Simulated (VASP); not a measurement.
A run of VASP 6.6.1:

Contents of INCAR:

```
PREC = Accurate
ENCUT = 500
EDIFF = 1E-7
ISMEAR = -1
SIGMA = 0.05
LREAL = False
LASPH = True
NELM = 120
ALGO = Normal
ISIF = 3
LWAVE = False
LCHARG = False
GGA = PE
IBRION = 2
NSW = 60
EDIFFG = -0.005
GGA_COMPAT = False
NELMIN = 4
```

The input KPOINTS:

```
regular mesh
0
Gamma
  18 18 10
```

POSCAR

```
Pt
1.0
    2.8157965965      0.0000000000      0.0000000000
   -1.4078982983      2.4385513845      0.0000000000
    0.0000000000      0.0000000000      4.5615904864
Pt
2
Direct
    0.3333333333      0.6666666667      0.2500000000
    0.6666666667      0.3333333333      0.7500000000
```

Potentials or basis: VASP PAW PBE potentials, release 64 (Pt).

Command:

```bash
$ cat potpaw_PBE.64/Pt/POTCAR > POTCAR
$ mpirun -np 1 vasp_std > vasp.out
```

Hardware: 1 thread of Intel Xeon 8481C, with other jobs on the host.

Q: Estimate the wall time of this run.

A: Run time: 3.7 min on 1 thread of Intel Xeon 8481C (shared host), peak memory 0.23 GiB. Counts: scf iterations 61, k points 222, ion steps 8.
